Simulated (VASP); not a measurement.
# InAs (F-43m) in VASP: single point with r2SCAN+rVV10

Aim: the single point of InAs with r2SCAN+rVV10.

Program: VASP 6.6.1. These are calculated values, not measurements. Logs are shortened: lines on timing, memory, paths and dates and some standing lists are left out, and cuts for length are marked.

## Step 1: The cell of the first run

Symmetry: F-43m, No. 216, cubic system. Conventional cell: a = 6.082 Å, b = 6.082 Å, c = 6.082 Å, α = 90.00°, β = 90.00°, γ = 90.00°. Within 3.5 Å of In (site symmetry -43m) lie 4 As at 2.63 Å. As (site symmetry -43m) has 4 In at 2.63 Å within 3.5 Å.

## Step 2: Single point, r2SCAN+rVV10

Input file POSCAR:

```
InAs
1.0
    0.0000000000      3.0407907593      3.0407907593
    3.0407907593      0.0000000000      3.0407907593
    3.0407907593      3.0407907593      0.0000000000
In As
1 1
Direct
    0.0000000000      0.0000000000      0.0000000000
    0.2500000000      0.2500000000      0.2500000000
```

Input file INCAR.step1:

```
PREC     = Accurate       # precision mode
ENCUT    = 550            # plane-wave cutoff, eV
ISMEAR   = 0              # smearing method
SIGMA    = 0.01           # smearing width, eV
LREAL    = False          # projectors in reciprocal space
LASPH    = True           # aspherical terms in the spheres
NELM     = 120            # most SCF steps
NBANDS   = 16             # bands
GGA      = PE             # functional
ALGO     = Normal         # electronic algorithm
EDIFF    = 1E-5           # SCF threshold, eV
LWAVE    = True           # write WAVECAR
LCHARG   = False          # write CHGCAR
GGA_COMPAT= False
```

Input file INCAR.step2:

```
PREC     = Accurate       # precision mode
ENCUT    = 550            # plane-wave cutoff, eV
EDIFF    = 1E-6           # SCF threshold, eV
ISMEAR   = 0              # smearing method
SIGMA    = 0.01           # smearing width, eV
LREAL    = False          # projectors in reciprocal space
LASPH    = True           # aspherical terms in the spheres
NELM     = 120            # most SCF steps
ALGO     = Normal         # electronic algorithm
ISIF     = 2              # what is computed and relaxed
LWAVE    = False          # write WAVECAR
LCHARG   = False          # write CHGCAR
METAGGA  = R2SCAN         # meta-GGA
LMIXTAU  = True         
LUSE_VDW = True         
IVDW_NL  = 2            
BPARAM   = 11.95        
CPARAM   = 0.0093       
NBANDS   = 16             # bands
ISTART   = 1            
GGA_COMPAT= False
```

Input file KPOINTS:

```
Automatic mesh
0
Gamma
  10 10 10
```

Potentials or basis: VASP PAW PBE potentials, release 64 (In_d, As).

Command:

```console
$ cat potpaw_PBE.64/In_d/POTCAR potpaw_PBE.64/As/POTCAR > POTCAR
$ cp INCAR.step1 INCAR
$ mpirun -np 1 vasp_std > vasp.out
$ cp INCAR.step2 INCAR
$ mpirun -np 1 vasp_std > vasp.out
```

OUTCAR:

```text
PREC = Accurate
   ENCUT = 550
   EDIFF = 1E-6
   ISMEAR = 0
   LREAL = False
   LASPH = True
   NELM = 120
   ISIF = 2
   METAGGA = R2SCAN
   IVDW_NL = 2
   BPARAM = 11.95
   ISTART = 1

 ion  position               nearest neighbor table
   1  0.000  0.000  0.000-   2 2.63   2 2.63   2 2.63   2 2.63
   2  0.250  0.250  0.250-   1 2.63   1 2.63   1 2.63   1 2.63

  LATTYP: Found a face centered cubic cell.
 ALAT       =     6.0815815186

  Lattice vectors:

 A1 = (   0.0000000000,   3.0407907593,   3.0407907593)
 A2 = (   3.0407907593,   0.0000000000,   3.0407907593)
 A3 = (   3.0407907593,   3.0407907593,   0.0000000000)

Analysis of symmetry for initial positions (statically):
=====================================================================
 Subroutine PRICEL returns:
 Original cell was already a primitive cell.

 Routine SETGRP: Setting up the symmetry group for a
 face centered cubic supercell.

 Subroutine GETGRP returns: Found 24 space group operations
 (whereof 24 operations were pure point group operations)
 out of a pool of 48 trial point group operations.

The static configuration has the point symmetry T_d .

Analysis of symmetry for dynamics (positions and initial velocities):
=====================================================================
 Subroutine PRICEL returns:
 Original cell was already a primitive cell.

 Routine SETGRP: Setting up the symmetry group for a
 face centered cubic supercell.

 Subroutine GETGRP returns: Found 24 space group operations
 (whereof 24 operations were pure point group operations)
 out of a pool of 48 trial point group operations.

The dynamic configuration has the point symmetry T_d .

 Subroutine INISYM returns: Found 24 space group operations
 (whereof 24 operations are pure point group operations),
 and found     1 'primitive' translations

----------------------------------------------------------------------------------------

                                     Primitive cell

  volume of cell :      56.2328

  direct lattice vectors                    reciprocal lattice vectors
     0.000000000  3.040790759  3.040790759    -0.164430913  0.164430913  0.164430913
     3.040790759  0.000000000  3.040790759     0.164430913 -0.164430913  0.164430913
     3.040790759  3.040790759  0.000000000     0.164430913  0.164430913 -0.164430913

  length of vectors
     4.300327532  4.300327532  4.300327532     0.284802695  0.284802695  0.284802695

  position of ions in fractional coordinates (direct lattice)
     0.000000000  0.000000000  0.000000000
     0.250000000  0.250000000  0.250000000

  ion indices of the primitive-cell ions
   primitive index   ion index
                 1           1
                 2           2

----------------------------------------------------------------------------------------

 KPOINTS: Automatic mesh

Automatic generation of k-mesh.
 Grid dimensions read from file:
 generate k-points for:   10   10   10

 Generating k-lattice:

  Cartesian coordinates                     Fractional coordinates (reciprocal lattice)
    -0.016443091  0.016443091  0.016443091     0.100000000  0.000000000  0.000000000
     0.016443091 -0.016443091  0.016443091     0.000000000  0.100000000  0.000000000
     0.016443091  0.016443091 -0.016443091     0.000000000  0.000000000  0.100000000

  Length of vectors
     0.028480270  0.028480270  0.028480270

  Shift w.r.t. Gamma in fractional coordinates (k-lattice)
     0.000000000  0.000000000  0.000000000

 Subroutine IBZKPT returns following result:
 ===========================================

 Found     47 irreducible k-points:

 Following reciprocal coordinates:
            Coordinates               Weight
  0.000000  0.000000  0.000000      1.000000
  0.100000  0.000000  0.000000      8.000000
  0.200000  0.000000  0.000000      8.000000
  0.300000  0.000000  0.000000      8.000000
  0.400000  0.000000  0.000000      8.000000
  0.500000  0.000000  0.000000      4.000000
[... 16 lines left out ...]
  0.300000  0.300000  0.000000      6.000000
  0.400000  0.300000  0.000000     24.000000
 [... further k-points ...]
   k-points           NKPTS =     47   k-points in BZ     NKDIM =     47   number of bands    NBANDS=     16
   number of dos      NEDOS =    301   number of ions     NIONS =      2
   total plane-waves  NPLWV =  46656
   dimension x,y,z NGX =    36 NGY =   36 NGZ =   36
   dimension x,y,z NGXF=    72 NGYF=   72 NGZF=   72
   ions per type =               1   1
   NGX,Y,Z   is equivalent  to a cutoff of  13.92, 13.92, 13.92 a.u.
   NGXF,Y,Z  is equivalent  to a cutoff of  27.83, 27.83, 27.83 a.u.
 SYSTEM =  unknown system
   PREC   = accura    normal or accurate (medium, high low for compatibility)
   ISTART =      1    job   : 0-new  1-cont  2-samecut
   ICHARG =      0    charge: 1-file 2-atom 10-const
   ISPIN  =      1    spin polarized calculation?
   LNONCOLLINEAR =      F non collinear calculations
   LSORBIT =      F    spin-orbit coupling
   LASPH  =      T    aspherical Exc in radial PAW
   ENCUT  =  550.0 eV  40.42 Ry    6.36 a.u.   8.22  8.22  8.22*2*pi/ulx,y,z
   NELM   =    120;   NELMIN=  2; NELMDL=  0     # of ELM steps
   EDIFF  = 0.1E-05   stopping-criterion for ELM
   LREAL  =      F    real-space projection
   EDIFFG = 0.1E-04   stopping-criterion for IOM
   NSW    =      0    number of steps for IOM
   IBRION =     -1    ionic relax: 0-MD 1-quasi-New 2-CG
   NFREE  =      0    steps in history (QN), initial steepest desc. (CG)
   ISIF   =      2    stress and relaxation
   ISYM   =      2    0-nonsym 1-usesym 2-fastsym
   POTIM  = 0.5000    time-step for ionic-motion
   TEBEG  =    0.0;   TEEND  =   0.0 temperature during run
   PSTRESS=    0.0 pullay stress
   NELECT =      18.0000    total number of electrons
   NUPDOWN=      -1.0000    fix difference up-down
   EMIN   =  10.00;   EMAX   =-10.00  energy-range for DOS
   EFERMI =   0.00;   METHOD = LEGACY
   ISMEAR =     0;   SIGMA  =   0.01  broadening in eV -4-tet -1-fermi 0-gaus
   EFERMI_NEDOS =   21; number of points for ismear=-14 and -15
   IALGO  =     38    algorithm
   IMIX   =      4    mixing-type and parameters
     AMIX     =   0.40;   BMIX     =  1.00
     AMIX_MAG =   1.60;   BMIX_MAG =  1.00
  volume/ion in A,a.u.               =      28.12       189.74
  Fermi-wavevector in a.u.,A,eV,Ry     =   1.119874  2.116255 17.063306  1.254118
  Thomas-Fermi vector in A             =   2.256516
   LORBIT       =      0    0 simple, 1 ext, 2 COOP (PROOUT), +10 PAW based schemes
   METAGGA = R2SCAN    functional components
   LHFCALC =     F    Hartree Fock is set to
   AEXX    =    0.0000 exact exchange contribution
   IVDW_NL    =     2    kernel type
   BPARAM     =11.9500
   IVDW    =     0    specifies the selected vdW correction
   LEPSILON=     F    determine dielectric tensor
   LRPA    =     F    only Hartree local field effects (RPA)
 non-spin polarized calculation
 Gauss-broadening in eV      SIGMA  =   0.01
  energy-cutoff  :      550.00
  volume of cell :       56.23
 maximum number of plane-waves:      1676
 NGX is ok and might be reduce to    36

 number of electron      18.0000004 magnetization

 Free energy of the ion-electron system (eV)
  ---------------------------------------------------
  ext. energy  EPLUGINS =         0.00000000
  ---------------------------------------------------
  free energy    TOTEN  =       -37.53669624 eV

  energy without entropy =      -37.53669624  energy(sigma->0) =      -37.53669624

 E-fermi :   4.1354     XC(G=0):  -9.6426

 val. band max:        4.0884883267   @ k =   0.0000   0.0000   0.0000
 cond. band min:       4.2198481652   @ k =   0.0000   0.0000   0.0000
 fundamental gap:      0.1313598384
 Fermi energy:         4.1354234061

 k-point     1 :       0.0000    0.0000    0.0000
  band No.  band energies     occupation
      1     -10.7108      2.00000
      2     -10.7108      2.00000
      3     -10.7108      2.00000
      4     -10.5699      2.00000
      5     -10.5699      2.00000
      6      -8.1067      2.00000
[... 8 lines left out ...]
     15      14.2008      0.00000
     16      14.2008      0.00000

 k-point     2 :       0.1000    0.0000    0.0000
  band No.  band energies     occupation
      1     -10.7246      2.00000
      2     -10.7069      2.00000
      3     -10.7069      2.00000
      4     -10.5700      2.00000
      5     -10.5700      2.00000
      6      -7.9997      2.00000
[... 8 lines left out ...]
     15      13.4933      0.00000
     16      13.4933      0.00000

 k-point     3 :       0.2000    0.0000    0.0000
  band No.  band energies     occupation
      1     -10.7588      2.00000
      2     -10.6972      2.00000
      3     -10.6972      2.00000
      4     -10.5695      2.00000
      5     -10.5695      2.00000
      6      -7.6967      2.00000
[... 8 lines left out ...]
     15      13.0264      0.00000
     16      13.0608      0.00000

 k-point     4 :       0.3000    0.0000    0.0000
  band No.  band energies     occupation
      1     -10.7980      2.00000
      2     -10.6866      2.00000
      3     -10.6866      2.00000
      4     -10.5674      2.00000
      5     -10.5674      2.00000
      6      -7.2572      2.00000
[... 8 lines left out ...]
     15      13.3375      0.00000
     16      13.3375      0.00000

 k-point     5 :       0.4000    0.0000    0.0000
  band No.  band energies     occupation
      1     -10.8277      2.00000
      2     -10.6795      2.00000
      3     -10.6795      2.00000
      4     -10.5642      2.00000
      5     -10.5642      2.00000
      6      -6.8138      2.00000
[... 8 lines left out ...]
     15      14.3760      0.00000
     16      14.3760      0.00000

 k-point     6 :       0.5000    0.0000    0.0000
  band No.  band energies     occupation
      1     -10.8387      2.00000
      2     -10.6772      2.00000
      3     -10.6772      2.00000
      4     -10.5625      2.00000
      5     -10.5625      2.00000
      6      -6.6096      2.00000
[... 8 lines left out ...]
     15      15.3849      0.00000
     16      15.3849      0.00000
[... 267 lines left out ...]
 k-point    21 :      -0.3000    0.2000    0.0000
  band No.  band energies     occupation
      1     -10.8368      2.00000
      2     -10.6709      2.00000
      3     -10.6691      2.00000
      4     -10.5706      2.00000
      5     -10.5673      2.00000
      6      -6.6860      2.00000
[... 8 lines left out ...]
     15      14.2083      0.00000
     16      15.6073      0.00000

 k-point    22 :      -0.2000    0.2000    0.0000
  band No.  band energies     occupation
      1     -10.8109      2.00000
      2     -10.6811      2.00000
      3     -10.6771      2.00000
      4     -10.5738      2.00000
      5     -10.5653      2.00000
      6      -7.1078      2.00000
[... 8 lines left out ...]
     15      14.4062      0.00000
     16      15.1997      0.00000

 k-point    23 :       0.3000    0.3000    0.0000
  band No.  band energies     occupation
      1     -10.8433      2.00000
      2     -10.6571      2.00000
      3     -10.6571      2.00000
      4     -10.5933      2.00000
      5     -10.5546      2.00000
      6      -6.9733      2.00000
[... 8 lines left out ...]
     15      15.1753      0.00000
     16      16.4726      0.00000

 k-point    24 :       0.4000    0.3000    0.0000
  band No.  band energies     occupation
      1     -10.8646      2.00000
      2     -10.6491      2.00000
      3     -10.6469      2.00000
      4     -10.5961      2.00000
      5     -10.5524      2.00000
      6      -6.6183      2.00000
[... 8 lines left out ...]
     15      15.6813      0.00000
     16      16.6576      0.00000

 [... further k-points ...]

------------------------ aborting loop because EDIFF is reached ----------------------------------------

  FORCE on cell =-STRESS in cart. coord.  units (eV):
  Direction    XX          YY          ZZ          XY          YZ          ZX
  --------------------------------------------------------------------------------------
  -------------------------------------------------------------------------------------
  Total        0.0530538      0.0530538      0.0530538      0.0000000     -0.0000000     -0.0000000
  in kB        1.5116033      1.5116033      1.5116033      0.0000000     -0.0000000     -0.0000000
  external PRESSURE =       1.5116033 kB  Pullay stress =       0.0000000 kB

 VOLUME and BASIS-vectors are now :
 -----------------------------------------------------------------------------
  energy-cutoff  :      550.00
  volume of cell :       56.23
      direct lattice vectors                 reciprocal lattice vectors
     0.000000000  3.040790759  3.040790759    -0.164430913  0.164430913  0.164430913
     3.040790759  0.000000000  3.040790759     0.164430913 -0.164430913  0.164430913
     3.040790759  3.040790759  0.000000000     0.164430913  0.164430913 -0.164430913

 POSITION                                       TOTAL-FORCE (eV/Angst)
 -----------------------------------------------------------------------------------
      0.00000      0.00000      0.00000         0.000000      0.000000      0.000000
      1.52040      1.52040      1.52040        -0.000000     -0.000000     -0.000000
 -----------------------------------------------------------------------------------
    total drift:                                0.000000      0.000000      0.000000

  FREE ENERGIE OF THE ION-ELECTRON SYSTEM (eV)
  ---------------------------------------------------
  free  energy   TOTEN  =       -37.5366962375 eV

  energy  without entropy=      -37.5366962375  energy(sigma->0) =      -37.53669624
```

Run time: 7.3 min. Hardware: 1 thread of Intel Xeon 8481C, shared host; peak memory 0.42 GiB.

What came out:

| Property | Result |
| --- | --- |
| Free energy | -37.5367 eV |
| Pressure | 0.2 GPa |
| Band gap on the k mesh | 0.13 eV |

Caveat: semilocal functionals underestimate gaps, and a narrow one can read as zero; the PAW data sets were made with another functional, which shifts forces and pressure a little; spin-orbit coupling is left out, which moves the levels of the heavy elements.
